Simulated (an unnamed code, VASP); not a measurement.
**BeSe3: VASP beside the unnamed code**

```
CELL_PARAMETERS angstrom
5.10000 0.00000 0.00000
0.00000 5.10000 0.00000
0.00000 0.00000 6.75000
ATOMIC_POSITIONS crystal
Be 0.00000 0.00000 0.00000
Be 0.50000 0.50000 0.00000
Se 0.25000 0.75000 0.81000
Se 0.75000 0.25000 0.81000
Se 0.25000 0.25000 0.19000
Se 0.75000 0.75000 0.19000
Se 0.50000 0.00000 0.41000
Se 0.00000 0.50000 0.59000
```

Alike in both runs: task relaxation of cell and atoms; functional PBE; k mesh 3 × 3 × 3; occupations gaussian, width 0.2 eV; no spin polarisation.

```csv
,VASP,unnamed code
version,VASP 6.6.1,unnamed code
potentials or method,"VASP PAW PBE potentials, release 64 (Be, Se), cutoff 600 eV","scalar-relativistic, plane waves, PAW"
valence electrons in the cell,40,100
```

|  | VASP | unnamed code | unnamed code less VASP |
| --- | --- | --- | --- |
| gap on the k mesh at the Fermi level, each at its own relaxed structure (eV) | 0.94 | 0.92 | -0.027 |
| relaxed volume (Å³/atom) | 25.71 | 25.78 | +0.073 |
| relaxed length of the cell vector where the two differ most in proportion (Å) | 7.443 | 7.466 | +0.0227 |

VASP's potentials hold 40 valence electrons a cell and the unnamed code's 100, so a difference there can come from the potentials and not from the codes.

Noted on VASP's run: the volume moved by over 15 %.

Time and hardware:

|  | VASP | unnamed code |
| --- | --- | --- |
| wall time | not given | 16 s |
| run on | 1 core | 1 thread |
| processor | Intel Xeon 8259CL | Intel Xeon 6975P-C (Granite Rapids) |
| launch command | `mpirun -np 1 vasp_std > vasp.out` | `dft run input.yaml --threads 1 --pin off --max-ram 2560MiB --backend cpu --events-out ev --progress --plain --runs-dir out` |

Each time is that of a single run on a shared host, so it is rough. The unnamed code's time covers its whole relaxation, of 5 steps. The unnamed code was a development build. These times show the scale of the cost.
